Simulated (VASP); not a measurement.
Write the native input for VASP 6.6.1 that does the following.

| Item | Value |
| --- | --- |
| Task | relaxation of the atoms |
| Functional | PBEsol |
| Potentials or basis | VASP PAW PBE potentials, release 64 (Se, W_sv) |
| Cutoff | 520 eV |
| k mesh | 9 × 9 × 1 |
| Occupations | gaussian, width 0.05 eV |
| Spin | no spin polarisation |
| Dipole correction | yes |
| Further INCAR settings | LREAL = Auto; ALGO = Normal; EDIFF = 1e-06; IBRION = 2; EDIFFG = -0.02; NSW = 80 |

The structure of WSe2 lies in POSCAR:

```
WSe2
1.0
    3.2711504003      0.0000000000      0.0000000000
   -1.6355752001      2.8328993462      0.0000000000
    0.0000000000      0.0000000000     44.7891756116
Se W
10 5
Direct
    0.3333333333      0.6666666667      0.1674511731
    0.3333333333      0.6666666667      0.2421977774
    0.6666666667      0.3333333333      0.3150389355
    0.6666666667      0.3333333333      0.3897855398
    0.3333333333      0.6666666667      0.4626266978
    0.3333333333      0.6666666667      0.5373733022
    0.6666666667      0.3333333333      0.6102144602
    0.6666666667      0.3333333333      0.6849610645
    0.3333333333      0.6666666667      0.7578022226
    0.3333333333      0.6666666667      0.8325488269
    0.6666666667      0.3333333333      0.2048244753
    0.3333333333      0.6666666667      0.3524122376
    0.6666666667      0.3333333333      0.5000000000
    0.3333333333      0.6666666667      0.6475877624
    0.6666666667      0.3333333333      0.7951755247
```

The input as run:

INCAR

```
SYSTEM = WSe2
  PREC = Accurate
  ENCUT = 520
  EDIFF = 1E-6
  ISMEAR = 0
  SIGMA = 0.05
  LREAL = Auto
  LASPH = .TRUE.
  NELM = 60
  ALGO = Normal
  ISIF = 2
  LWAVE = .FALSE.
  LCHARG = .FALSE.
  LDIPOL = .TRUE.
  IDIPOL = 3
  DIPOL = 0.5 0.5 0.500
  GGA = PS
  IBRION = 2
  NSW = 80
  EDIFFG = -0.02
  KPAR = 4
```

KPOINTS

```
Automatic mesh
0
G
  9 9 1
  0 0 0
```

Potentials or basis: VASP PAW PBE potentials, release 64 (Se, W_sv).

Run with:

```sh
$ cat potpaw_PBE.64/Se/POTCAR potpaw_PBE.64/W_sv/POTCAR > POTCAR
$ mpirun -np 4 vasp_std > vasp.out
```

Results of the run:

```yaml
Energy_gained_by_relaxing: 0.1 meV/atom
Ionic_steps: 5
Largest_force_after_relaxing: 0.006 eV/Å
Band_gap_on_the_k_mesh: 1.22 eV (least direct gap 1.61 eV)
```

Caveat: the PAW data sets were made with another functional, which shifts forces and pressure a little; spin-orbit coupling is left out, which moves the levels of the heavy elements.

It took 6.3 min on 4 MPI ranks on Intel(R) Xeon(R) Platinum 8488C (Sapphire Rapids), with other jobs on the host, peak memory 0.65 GiB a rank.
